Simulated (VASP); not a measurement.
MgO2, 3 atoms in the cell. The structure is trigonal, space group R-3m (No. 166). Conventional cell: a = 3.210 Å, b = 3.210 Å, c = 10.796 Å, α = 90.00°, β = 90.00°, γ = 120.00°. Mg (site symmetry -3m) has 6 O at 2.12 Å within 2.8 Å. O (site symmetry 3m) has 1 O at 1.54 Å within 2.0 Å.  This cell differs from its parent crystal: strain +0.000 along x and y, +0.030 along z.

| Property | Result |
| --- | --- |
| Program | VASP 6.6.1 |
| Task | single point |
| Functional | PBEsol |
| Potentials or basis | VASP PAW PBE potentials, release 64 (Mg, O) |
| Cutoff | 520 eV |
| k mesh | 12 × 12 × 12 |
| Occupations | gaussian, width 0.05 eV |
| Spin | no spin polarisation |
| Dipole correction | no |
| Further INCAR settings | ALGO = Normal; EDIFF = 1e-07; NBANDS = 14 |

Potentials or basis: VASP PAW PBE potentials, release 64 (Mg, O).

The run is started by

```sh
$ cat potpaw_PBE.64/Mg/POTCAR potpaw_PBE.64/O/POTCAR > POTCAR
$ mpirun -np 1 vasp_std > vasp.out
```

Hardware: 1 thread of Intel(R) Xeon(R) Platinum 8488C (Sapphire Rapids), with other jobs on the host.

Question: Estimate the wall time of this run.

Answer: Run time: 2.1 min on 1 thread of Intel(R) Xeon(R) Platinum 8488C (Sapphire Rapids), with other jobs on the host, peak memory 0.22 GiB. Counts: scf iterations 14, k points 189.
